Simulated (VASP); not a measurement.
Here is a VASP 6.6.1 calculation.

Contents of INCAR:

```
PREC = Accurate ; ENCUT = 520
EDIFF = 1E-6 ; ISMEAR = -1
SIGMA = 0.01 ; LREAL = Auto
LASPH = T ; NELM = 200
ALGO = Normal ; ISIF = 2
LWAVE = F ; LCHARG = T
ISPIN = 2 ; MAGMOM = 0 0.01 0.01 0.01 0.01 0.01 0.01 0.01 0.01 0 0.01 0.01 0.01 0.01 0.01 0.01 0 0 0 0 0 0 0 0 0.01 0.01 0 0 0 0 0 0 0.04
LORBIT = 11 ; NUPDOWN = 1.0
LMAXMIX = 4 ; GGA = PE
LELF = T ; LVHAR = T
NBANDS = 192 ; GGA_COMPAT = F
```

File KPOINTS:

```
regular mesh
0
Gamma
  1 1 1
```

File POSCAR:

```
CuSn16O16
1.0
    7.5371904000      0.0000000000      0.0000000000
    0.0000000000      7.5371904000      0.0000000000
    0.0000000000      0.0000000000      9.3287314100
Sn O Cu
16 16 1
Direct
    0.0059727826      0.2488597077      0.1341318498
    0.2611031294      0.0058880030      0.3704051331
    0.0136012220      0.2548323577      0.6393100774
    0.2641042477      0.0087449031      0.8739140020
   -0.0011900986      0.7559705537      0.1305586951
    0.2499683436      0.5047873011      0.3748969550
    0.0139143360      0.7519378839      0.6370197339
    0.2492786967      0.4990741643      0.8701344956
    0.4996961467      0.3075834465      0.1410375047
    0.7631000008      0.0048856401      0.4038664889
    0.5040314492      0.2607378739      0.6347145973
    0.7625304251     -0.0001589452      0.8606929117
    0.4696730230      0.7405760905      0.1355187479
    0.7616980195      0.5059332188      0.3753768702
    0.5000826303      0.7490321593      0.6351473464
    0.7653203241      0.4997980415      0.8698968427
    0.2817275254      0.2555761362      0.0040759025
    0.0111622495      0.0275231206     -0.0080732306
    0.2740198788      0.2552802700      0.4978165622
    0.0128309085      0.0203303873      0.5048730415
    0.2337864518      0.7498510320      0.0000712851
    0.0074076675      0.4788820248      0.0028331827
    0.2437702781      0.7539858619      0.4998171557
    0.0079794986      0.4901907480      0.5088511815
    0.7337357432      0.2509241375      0.0048692580
    0.5148474158     -0.0390674753     -0.0133171376
    0.7451072219      0.2563558697      0.5082909767
    0.5076228405     -0.0098981180      0.5096967413
    0.7957908294      0.7513679102     -0.0219127329
    0.5084598898      0.5276301631     -0.0125199231
    0.7762726811      0.7530405494      0.5051930207
    0.5080386453      0.5203363312      0.4955258970
   -0.3323824750      0.0155768919      0.1619391677
```

Potentials or basis: VASP PAW PBE potentials, release 64 (Sn_d, O, Cu).

Run with:

```console
$ cat potpaw_PBE.64/Sn_d/POTCAR potpaw_PBE.64/O/POTCAR potpaw_PBE.64/Cu/POTCAR > POTCAR
$ mpirun -np 1 vasp_gam > vasp.out
```

(1) Estimate the pressure.

(2) Estimate the largest force.

Results:

(1) 3.8 GPa.

(2) 0.104 eV/Å.

Caveat: the k points lie up to 0.83 Å⁻¹ apart, too coarse for converged energies, forces and pressures; the total moment is fixed, so each spin has its own Fermi level and the state may be an excited one.

Timing: the PBE single point behind this (33 atoms in its input) needed 6.8 min (wall time) on one MPI rank of virtual AMD Turin. The host was shared, so the time is rough.
